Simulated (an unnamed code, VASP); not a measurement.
**TiO2 in VASP and in the unnamed code**

```xyz
6
Lattice="2.7694 -2.7695 -0.0207 2.7694 2.7695 -0.0207 -2.7319 0.0000 5.0375" Properties=species:S:1:pos:R:3 pbc="T T T"
Ti    2.0865    2.0771    1.2387
Ti    0.7205   -2.0771    3.7575
O    -0.6677   -0.6923    3.2878
O     3.4747    0.6923    1.7084
O     2.1088   -0.6923    4.2271
O     0.6982    0.6923    0.7690
```

Alike in both runs: task single point; functional PBE; k mesh 6 × 6 × 6; occupations gaussian, width 0.05 eV; no spin polarisation; Hubbard terms Ti d U = 4.0 eV.

|  | VASP | unnamed code |
| --- | --- | --- |
| version | VASP 6.6.1 | unnamed code |
| potentials or method | VASP PAW PBE potentials, release 64 (Ti_sv, O) | scalar-relativistic, plane waves, PAW |
| plane-wave cutoff (eV) | 520 | 520 |
| valence electrons in the cell | 48 | 48 |

The unnamed code gave:

| Property | Result |
| --- | --- |
| gap on the k mesh at the Fermi level (eV) | 2.55 |
| least direct gap on the mesh (eV) | 2.71 |
| pressure (GPa) | -11.8 |
| traceless stress, the component that is largest in VASP (GPa) | 1.22 |
| rms of the force components (eV/Å) | 0.000 |

Q: Estimate VASP's values.

A: gap on the k mesh at the Fermi level (eV): 2.57; least direct gap on the mesh (eV): 2.75; pressure (GPa): -8.6; traceless stress, the component that is largest in VASP (GPa): 1.03; rms of the force components (eV/Å): 0.072.

The programs project onto different local orbitals, so the same U acts differently, and such runs can settle in different states. Atom by atom the forces differ by 0.071 eV/Å (rms over components).

Time and hardware:

- unnamed code: 10 s of wall time on 4 threads of an Arm Neoverse N1, started by `dft run input.yaml --threads 4 --pin off --max-ram 8192MiB --backend cpu --events-out ev --progress --plain --runs-dir out`.

Each time is that of a single run on a host shared with other jobs, which can slow it. A run may also have computed things that aren't shown. The unnamed code was a development build. These times show the scale of the cost.
